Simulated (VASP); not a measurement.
# Si16BC16 (a cell with a defect) in VASP: single point with PBE

Aim: the single point of Si16BC16 (a cell with a defect) with PBE.

Everything below comes from runs of VASP 6.6.1. Logs are shortened: lines on timing, memory, paths and dates and some standing lists are left out, and cuts for length are marked.

## Step 1: The cell of the first run

The cell holds a defect, 33 atoms: a = 6.188 Å, b = 6.188 Å, c = 10.129 Å, α = 90.00°, β = 90.00°, γ = 120.00°.

## Step 2: Single point, PBE

INCAR reads:

```
SYSTEM = Si16BC16
  PREC = Accurate
  ENCUT = 520
  EDIFF = 1E-6
  ISMEAR = -1
  SIGMA = 0.01
  LREAL = Auto
  LASPH = .TRUE.
  NELM = 120
  ALGO = Normal
  ISIF = 2
  LWAVE = .FALSE.
  LCHARG = .FALSE.
  GGA = PE
  NBANDS = 88
  NELECT = 130.0
  GGA_COMPAT = .FALSE.
```

KPOINTS reads:

```
Automatic mesh
0
Gamma
  1 1 1
  0.25 0.25 0.25
```

POSCAR reads:

```
Si16BC16
1.0
    6.1879230300      0.0000000600      0.0000000000
   -3.0939615600      5.3588985100      0.0000000000
    0.0000000000      0.0000000000     10.1287833600
Si C B
16 16 1
Direct
    0.3178288059      0.1459297987      0.9479261880
    0.1601439004      0.3325694613      0.4357715871
    0.0028945223      0.0063860138      0.6851515876
   -0.0075920469     -0.0025210404      0.1907433431
    0.3149758640      0.6747276468      0.9478575717
    0.1633272321      0.8336455676      0.4380574490
    0.0004107160      0.4986896085      0.6849711119
   -0.0092367373      0.5017107519      0.1909188825
    0.8503093850      0.1767126112      0.9366555353
    0.6627193638      0.3314580332      0.4355129183
    0.5123227255      0.0062135846      0.6885146767
    0.4956384664      0.0015480738      0.1894400277
    0.8351204282      0.6692707360      0.9376577287
    0.6632264370      0.8345582496      0.4359094121
    0.5369892843      0.5143704369      0.6737634479
    0.4878058645      0.4971894813      0.1855204059
    0.3360657245      0.1762018777      0.7542498174
    0.1562648815      0.3333955639      0.2491518389
   -0.0021219728      0.0005256678      0.4997679208
   -0.0083979107     -0.0061195411      0.0061472339
    0.3323716717      0.6568172496      0.7543577277
    0.1617398788      0.8357301378      0.2517295424
   -0.0028171410      0.4992608080      0.4996091653
   -0.0113125816      0.5017730781      0.0059016960
    0.8378687227      0.1704730829      0.7504377110
    0.6564399613      0.3353735767      0.2492066332
    0.4966346965     -0.0018544911      0.5019372830
    0.5073594490      0.0062018285      0.0030285967
    0.8516453746      0.6770077735      0.7482327078
    0.6577258990      0.8319952229      0.2489583310
    0.4964202654      0.4984578389      0.4954705636
    0.5005446045      0.5020936607     -0.0079815114
    0.3483460296      0.4299557035      0.8401638872
```

Potentials or basis: VASP PAW PBE potentials, release 64 (Si, C, B).

Run with:

```sh
$ cat potpaw_PBE.64/Si/POTCAR potpaw_PBE.64/C/POTCAR potpaw_PBE.64/B/POTCAR > POTCAR
$ mpirun -np 1 vasp_std > vasp.out
```

OUTCAR:

```text
SYSTEM = Si16BC16
   PREC = Accurate
   ENCUT = 520
   EDIFF = 1E-6
   ISMEAR = -1
   LREAL = Auto
   LASPH = .TRUE.
   NELM = 120
   ISIF = 2
   GGA = PE
   NELECT = 130.0

 ion  position               nearest neighbor table
   1  0.318  0.146  0.948-  20 1.85  28 1.86  32 1.96  17 1.97  33 2.00   5 2.91  13 2.97   9 2.99
                            12 3.00   4 3.02  16 3.06
   2  0.160  0.333  0.436-  23 1.88  18 1.89  19 1.89  31 1.90   4 3.06   7 3.07   3 3.07   8 3.07
                            10 3.07  14 3.08  16 3.08   6 3.09   6 3.10  14 3.11  10 3.11  15 3.14
   3  0.003  0.006  0.685-  19 1.88  29 1.88  25 1.88  17 1.92  15 2.97  11 3.04   7 3.05   2 3.07
                             6 3.07   9 3.08  14 3.11  13 3.13   7 3.13
   4  0.992  0.997  0.191-  20 1.87  22 1.88  30 1.89  18 1.90   1 3.02  14 3.05   8 3.06   2 3.06
                            16 3.08   6 3.08  12 3.09   9 3.10  12 3.10  13 3.11  16 3.11   8 3.13
   5  0.315  0.675  0.948-  24 1.85  28 1.87  33 1.96  21 1.97  32 1.97   1 2.91  13 2.95   9 2.99
                            12 3.01   8 3.01  16 3.05
   6  0.163  0.834  0.438-  22 1.89  19 1.89  23 1.90  27 1.90   8 3.07   3 3.07   7 3.08   4 3.08
                            12 3.08  10 3.09  14 3.09   2 3.09   2 3.10  14 3.10  10 3.10
   7  0.000  0.499  0.685-  29 1.87  23 1.88  25 1.88  21 1.91  15 2.92  11 3.03   3 3.05   2 3.07
                             6 3.08   9 3.08  10 3.11  13 3.13   3 3.13
   8  0.991  0.502  0.191-  24 1.87  18 1.88  26 1.89  22 1.89   5 3.01  10 3.04   4 3.06   6 3.07
                             2 3.07  12 3.08  16 3.09  13 3.10  16 3.10  12 3.11   9 3.11   4 3.13
   9  0.850  0.177  0.937-  20 1.88  24 1.88  25 1.89  28 1.96   5 2.99   1 2.99   7 3.08   3 3.08
                            13 3.09  13 3.10  11 3.10   4 3.10   8 3.11
  10  0.663  0.331  0.436-  31 1.89  26 1.89  23 1.91  27 1.91  15 2.93   8 3.04  12 3.06   2 3.07
                            14 3.08   6 3.09  11 3.10   6 3.10   7 3.11  14 3.11   2 3.11  16 3.12
  11  0.512  0.006  0.689-  25 1.85  27 1.89  17 1.97  21 1.99   7 3.03   3 3.04  15 3.07  14 3.09
                             9 3.10  10 3.10  15 3.13
  12  0.496  0.002  0.189-  30 1.88  26 1.89  28 1.89  22 1.90   1 3.00   5 3.01  10 3.06  14 3.07
                             8 3.08   6 3.08   4 3.09  16 3.09  16 3.10   4 3.10   8 3.11
  13  0.835  0.669  0.938-  24 1.85  20 1.87  32 1.88  29 1.92   5 2.95   1 2.97   9 3.09   8 3.10
                             9 3.10   4 3.11  15 3.11  16 3.13   7 3.13   3 3.13
  14  0.663  0.835  0.436-  27 1.89  30 1.89  31 1.90  19 1.91  15 2.97   4 3.05  12 3.07  10 3.08
                             2 3.08  11 3.09   6 3.09   6 3.10   2 3.11  10 3.11   3 3.11  16 3.11
  15  0.537  0.514  0.674-  31 1.82  29 1.85  33 1.97  17 2.00  21 2.04   7 2.92  10 2.93  14 2.97
                             3 2.97  11 3.07  13 3.11  11 3.13   2 3.14
  16  0.488  0.497  0.186-  26 1.88  18 1.89  30 1.91  32 1.96   5 3.05   1 3.06   4 3.08   2 3.08
                             8 3.09  12 3.09  12 3.10   8 3.10   4 3.11  14 3.11  10 3.12  13 3.13
  17  0.336  0.176  0.754-  33 1.76   3 1.92   1 1.97  11 1.97  15 2.00
  18  0.156  0.333  0.249-   8 1.88  16 1.89   2 1.89   4 1.90
  19  0.998  0.001  0.500-   3 1.88   6 1.89   2 1.89  14 1.91
  20  0.992  0.994  0.006-   1 1.85   4 1.87  13 1.87   9 1.88
  21  0.332  0.657  0.754-  33 1.70   7 1.91   5 1.97  11 1.99  15 2.04
  22  0.162  0.836  0.252-   4 1.88   6 1.89   8 1.89  12 1.90
  23  0.997  0.499  0.500-   7 1.88   2 1.88   6 1.90  10 1.91
  24  0.989  0.502  0.006-   5 1.85  13 1.85   8 1.87   9 1.88
  25  0.838  0.170  0.750-  11 1.85   7 1.88   3 1.88   9 1.89
  26  0.656  0.335  0.249-  16 1.88   8 1.89  10 1.89  12 1.89
  27  0.497  0.998  0.502-  14 1.89  11 1.89   6 1.90  10 1.91
  28  0.507  0.006  0.003-   1 1.86   5 1.87  12 1.89   9 1.96
  29  0.852  0.677  0.748-  15 1.85   7 1.87   3 1.88  13 1.92
  30  0.658  0.832  0.249-  12 1.88   4 1.89  14 1.89  16 1.91
  31  0.496  0.498  0.495-  15 1.82  10 1.89  14 1.90   2 1.90
  32  0.501  0.502  0.992-  33 1.74  13 1.88   1 1.96  16 1.96   5 1.97
  33  0.348  0.430  0.840-  21 1.70  32 1.74  17 1.76   5 1.96  15 1.97   1 2.00

  LATTYP: Found a hexagonal cell.
 ALAT       =     6.1879230300
 C/A-ratio  =     1.6368631786

  Lattice vectors:

 A1 = (   6.1879230300,   0.0000000600,   0.0000000000)
 A2 = (  -3.0939615600,   5.3588985100,   0.0000000000)
 A3 = (   0.0000000000,   0.0000000000,  10.1287833600)

Analysis of symmetry for initial positions (statically):
=====================================================================
 Subroutine PRICEL returns:
 Original cell was already a primitive cell.

 Routine SETGRP: Setting up the symmetry group for a
 hexagonal supercell.

 Subroutine GETGRP returns: Found  1 space group operations
 (whereof  1 operations were pure point group operations)
 out of a pool of 24 trial point group operations.

The static configuration has the point symmetry C_1 .

Analysis of symmetry for dynamics (positions and initial velocities):
=====================================================================
 Subroutine PRICEL returns:
 Original cell was already a primitive cell.
[... 114 lines left out ...]
  Length of vectors
     0.186605511  0.186605511  0.098728541

  Shift w.r.t. Gamma in fractional coordinates (k-lattice)
     0.250000000  0.250000000  0.250000000

 Subroutine IBZKPT returns following result:
 ===========================================

 Found      6 irreducible k-points:

 Following reciprocal coordinates:
            Coordinates               Weight
  0.250000  0.250000  0.250000      2.000000
 -0.250000  0.500000  0.250000      2.000000
  0.500000  0.250000  0.250000      2.000000
 -0.250000 -0.250000  0.250000      2.000000
  0.250000  0.500000  0.250000      2.000000
  0.500000 -0.250000  0.250000      2.000000
   k-points           NKPTS =      6   k-points in BZ     NKDIM =      6   number of bands    NBANDS=     88
   number of dos      NEDOS =    301   number of ions     NIONS =     33
   total plane-waves  NPLWV = 184320
   dimension x,y,z NGX =    48 NGY =   48 NGZ =   80
   dimension x,y,z NGXF=    96 NGYF=   96 NGZF=  160
   ions per type =              16  16   1
   NGX,Y,Z   is equivalent  to a cutoff of  12.90, 12.90, 13.13 a.u.
   NGXF,Y,Z  is equivalent  to a cutoff of  25.79, 25.79, 26.26 a.u.
 SYSTEM =  Si16BC16
   PREC   = accura    normal or accurate (medium, high low for compatibility)
   ISTART =      0    job   : 0-new  1-cont  2-samecut
   ICHARG =      2    charge: 1-file 2-atom 10-const
   ISPIN  =      1    spin polarized calculation?
   LNONCOLLINEAR =      F non collinear calculations
   LSORBIT =      F    spin-orbit coupling
   LASPH  =      T    aspherical Exc in radial PAW
   ENCUT  =  520.0 eV  38.22 Ry    6.18 a.u.  11.51 11.51 18.83*2*pi/ulx,y,z
   NELM   =    120;   NELMIN=  2; NELMDL= -5     # of ELM steps
   EDIFF  = 0.1E-05   stopping-criterion for ELM
   LREAL  =      T    real-space projection
   EDIFFG = 0.1E-04   stopping-criterion for IOM
   NSW    =      0    number of steps for IOM
   IBRION =     -1    ionic relax: 0-MD 1-quasi-New 2-CG
   NFREE  =      0    steps in history (QN), initial steepest desc. (CG)
   ISIF   =      2    stress and relaxation
   ISYM   =      2    0-nonsym 1-usesym 2-fastsym
   POTIM  = 0.5000    time-step for ionic-motion
   TEBEG  =    0.0;   TEEND  =   0.0 temperature during run
   PSTRESS=    0.0 pullay stress
   NELECT =     130.0000    total number of electrons
   NUPDOWN=      -1.0000    fix difference up-down
   EMIN   =  10.00;   EMAX   =-10.00  energy-range for DOS
   EFERMI =   0.00;   METHOD = LEGACY
   ISMEAR =    -1;   SIGMA  =   0.01  broadening in eV -4-tet -1-fermi 0-gaus
   EFERMI_NEDOS =   21; number of points for ismear=-14 and -15
   IALGO  =     38    algorithm
   IMIX   =      4    mixing-type and parameters
     AMIX     =   0.40;   BMIX     =  1.00
     AMIX_MAG =   1.60;   BMIX_MAG =  1.00
  volume/ion in A,a.u.               =      10.18        68.68
  Fermi-wavevector in a.u.,A,eV,Ry     =   1.193063  2.254562 19.366523  1.423399
  Thomas-Fermi vector in A             =   2.329086
   LORBIT       =      0    0 simple, 1 ext, 2 COOP (PROOUT), +10 PAW based schemes
   GGA     = PE    functional components
   LHFCALC =     F    Hartree Fock is set to
   AEXX    =    0.0000 exact exchange contribution
   IVDW    =     0    specifies the selected vdW correction
   LEPSILON=     F    determine dielectric tensor
   LRPA    =     F    only Hartree local field effects (RPA)
 non-spin polarized calculation
  energy-cutoff  :      520.00
  volume of cell :      335.88
 maximum number of plane-waves:      9024
 NGX is ok and might be reduce to    48

 number of electron     129.9999999 magnetization

 Free energy of the ion-electron system (eV)
  ---------------------------------------------------
  ext. energy  EPLUGINS =         0.00000000
  ---------------------------------------------------
  free energy    TOTEN  =      -256.72980078 eV

  energy without entropy =     -256.72980078  energy(sigma->0) =     -256.72980078

 E-fermi :  10.1424     XC(G=0): -11.3861

 val. band max:        9.9062832236   @ k =   0.5000   0.2500   0.2500
 cond. band min:      11.2136645463   @ k =   0.5000   0.2500   0.2500
 fundamental gap:      1.3073813226
 Fermi energy:        10.1424243167

 k-point     1 :       0.2500    0.2500    0.2500
  band No.  band energies     occupation
      1      -7.0121      2.00000
      2      -6.0532      2.00000
      3      -5.7605      2.00000
      4      -5.4638      2.00000
      5      -5.0252      2.00000
      6      -4.9023      2.00000
[... 469 lines left out ...]
     76      13.4778      0.00000
     77      13.6405      0.00000
 [bands above 77 left out]

------------------------ aborting loop because EDIFF is reached ----------------------------------------

  FORCE on cell =-STRESS in cart. coord.  units (eV):
  Direction    XX          YY          ZZ          XY          YZ          ZX
  --------------------------------------------------------------------------------------
  -------------------------------------------------------------------------------------
  Total       -8.5539090    -14.8329923     -0.7180972      2.7559472     -1.6241837     -2.7935070
  in kB      -40.8035068    -70.7557327     -3.4254376     13.1463064     -7.7476147    -13.3254730
  external PRESSURE =     -38.3282257 kB  Pullay stress =       0.0000000 kB

 VOLUME and BASIS-vectors are now :
 -----------------------------------------------------------------------------
  energy-cutoff  :      520.00
  volume of cell :      335.88
      direct lattice vectors                 reciprocal lattice vectors
     6.187923030  0.000000060  0.000000000     0.161605112  0.093302757  0.000000000
    -3.093961560  5.358898510  0.000000000    -0.000000002  0.186605511  0.000000000
     0.000000000  0.000000000 10.128783360     0.000000000  0.000000000  0.098728541

 POSITION                                       TOTAL-FORCE (eV/Angst)
 -----------------------------------------------------------------------------------
      1.51520      0.78202      9.60134        -0.135814      0.048638     -0.101639
     -0.03800      1.78221      4.41384         0.139271     -0.066570     -0.004505
     -0.00185      0.03422      6.93975         0.013657     -0.051318      0.006940
      3.05478      5.34539      1.93200        -0.131934      0.032794     -0.000042
     -0.13853      3.61580      9.60064        -0.104702      0.169824      0.122958
     -1.56861      4.46742      4.43699         0.080079     -0.023933     -0.019687
[... 25 lines left out ...]
      1.54387      2.69067     10.04794         0.023638      0.122471     -0.065971
      0.82527      2.30409      8.50984         0.106776     -0.599887      0.027317
 -----------------------------------------------------------------------------------
    total drift:                                0.027194     -0.004365     -0.022181

  FREE ENERGIE OF THE ION-ELECTRON SYSTEM (eV)
  ---------------------------------------------------
  free  energy   TOTEN  =      -256.7298007790 eV

  energy  without entropy=     -256.7298007789  energy(sigma->0) =     -256.72980078
```

Wall time 5.4 min (1 thread of Intel Xeon (Emerald Rapids), shared host); peak memory 0.47 GiB.

Results:

```
Free energy   : -256.7298 eV
Largest force : 0.610 eV/Å
```

Forces in eV/Å, atoms in the order of the input:
```
Si  -0.136  0.049 -0.102
Si   0.139 -0.067 -0.005
Si   0.014 -0.051  0.007
Si  -0.132  0.033  0.000
Si  -0.105  0.170  0.123
Si   0.080 -0.024 -0.020
Si   0.189  0.015  0.004
Si  -0.049  0.108 -0.054
Si  -0.068  0.029 -0.048
Si   0.102 -0.063  0.056
Si   0.029 -0.169  0.021
Si  -0.080  0.024 -0.005
Si  -0.151  0.130 -0.039
Si   0.112 -0.034 -0.006
Si  -0.110  0.197  0.186
Si  -0.186  0.158  0.031
C   -0.224  0.193 -0.034
C    0.172 -0.098  0.019
C   -0.108  0.053 -0.014
C    0.071 -0.165 -0.028
C    0.034  0.198 -0.162
C    0.165 -0.124 -0.013
C   -0.126  0.065 -0.009
C    0.162  0.030  0.113
C    0.031 -0.061  0.022
C    0.195 -0.146 -0.054
C   -0.152  0.146  0.031
C    0.079 -0.108 -0.049
C   -0.086  0.069  0.043
C    0.133 -0.173  0.029
C   -0.124  0.090 -0.005
C    0.024  0.122 -0.066
B    0.107 -0.600  0.027
```

Caveat: the k points lie up to 0.59 Å⁻¹ apart; the cell carries a net charge on a neutralising background, which shifts energy and pressure; the cell is charged against a uniform background, so pressure and absolute levels hang on convention.
